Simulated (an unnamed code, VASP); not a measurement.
# Rh: VASP beside the unnamed code

```
Rh
1.0
     2.80327    0.00000    0.00000
    -1.40164    2.09034    0.00000
     0.00000    0.00000    8.98496
Rh
4
Direct
  0.00000 0.00000 0.00000
  0.33333 0.66667 0.25000
  0.00000 0.00000 0.50000
  0.66667 0.33333 0.75000
```

Change from the starting cell: strain +e along x and -e along y +0.0733, strain +e along z and -e/2 along x and y +0.0367.

Alike in both runs: task single point; functional LDA; k mesh 18 × 18 × 6; occupations gaussian, width 0.15 eV; no spin polarisation.

|  | VASP | unnamed code |
| --- | --- | --- |
| version | VASP 6.6.1 | unnamed code |
| potentials or method | VASP PAW LDA potentials, release 64 (Rh_pv), cutoff 520 eV | scalar-relativistic, plane waves, PAW |
| valence electrons in the cell | 60 | 68 |

The unnamed code gave:

| Property | Result |
| --- | --- |
| gap on the k mesh at the Fermi level (eV) | none |
| pressure (GPa) | 8.7 |
| traceless stress, the component that is largest in VASP (GPa) | 34.79 |
| rms of the force components (eV/Å) | 0.119 |

**Question.** Which values does VASP return?

**Answer.** gap on the k mesh at the Fermi level (eV): none; pressure (GPa): 9.6; traceless stress, the component that is largest in VASP (GPa): 34.86; rms of the force components (eV/Å): 0.121.

LDA's correlation is that of Perdew and Zunger in VASP and of Perdew and Wang (1992) in the unnamed code. Atom by atom the forces differ by 0.002 eV/Å (rms over components). A gap of «none» marks a metal or a gap that the smearing closes. VASP's potentials hold 60 valence electrons a cell and the unnamed code's 68, so a difference there can come from the potentials and not from the codes.

How long it took:

|  | VASP | unnamed code |
| --- | --- | --- |
| wall time | not given | 32 s |
| run on | 1 core | 2 threads |
| processor | virtual AMD Turin | Arm Neoverse N1 |
| launch command | `mpirun -np 1 vasp_std > vasp.out` | `dft run input.yaml --threads 2 --pin off --max-ram 4096MiB --backend cpu --events-out ev --progress --plain --runs-dir out` |

Each run was timed once on a host shared with other jobs, which can slow it. A time includes anything else that the run computed. The unnamed code was a development build.
